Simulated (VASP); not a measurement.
Input of a VASP 6.6.1 run:

INCAR

```
PREC     = Accurate       # precision mode
ENCUT    = 520            # plane-wave cutoff, eV
EDIFF    = 1E-6           # SCF threshold, eV
ISMEAR   = 0              # smearing method
SIGMA    = 0.03           # smearing width, eV
LREAL    = F              # projectors in reciprocal space
LASPH    = T              # aspherical terms in the spheres
NELM     = 100            # most SCF steps
ALGO     = Normal         # electronic algorithm
ISIF     = 2              # what is computed and relaxed
LWAVE    = F              # write WAVECAR
LCHARG   = F              # write CHGCAR
GGA      = PE             # functional
NBANDS   = 39             # bands
```

File KPOINTS:

```
Automatic mesh
0
Gamma
  12 12 2
```

File POSCAR:

```
GeSb4Te4
1.0
    3.9835859787      0.0000000000      0.0000000000
   -1.9917929893      3.4498866557      0.0000000000
    0.0000000000      0.0000000000     18.3545527702
Ge Sb Te
1 4 4
Direct
    0.0000000000      0.0000000000      0.0000000000
    0.3333333333      0.6666666667      0.5440991995
    0.6666666667      0.3333333333      0.4559008005
    0.6666666667      0.3333333333      0.7907683463
    0.3333333333      0.6666666667      0.2092316537
    0.3333333333      0.6666666667      0.9045184749
    0.6666666667      0.3333333333      0.0954815251
    0.0000000000      0.0000000000      0.6939667076
    0.0000000000      0.0000000000      0.3060332924
```

Potentials or basis: VASP PAW PBE potentials, release 64 (Ge_d, Sb, Te).

The run is started by

```console
$ cat potpaw_PBE.64/Ge_d/POTCAR potpaw_PBE.64/Sb/POTCAR potpaw_PBE.64/Te/POTCAR > POTCAR
$ mpirun -np 1 vasp_std > vasp.out
```

(1) Estimate the largest force.

(2) What does it give for the pressure?

(3) Predict the band gap on the k mesh.

Results:

(1) 0.733 eV/Å.

(2) 7.8 GPa.

(3) zero (bands 29 and 30 overlap by 1.07 eV).

Caveat: the cell differs from its parent crystal (strain -0.080 along x and y, +0.040 along z); the cell stands under pressure; spin-orbit coupling is left out, which moves the levels of the heavy elements.

Time and hardware: the PBE single point behind this (9 atoms in its input) took 7.6 min on one MPI rank of Intel Xeon Platinum 8259CL (Skylake/Cascade Lake). The host was shared, so the time is rough.
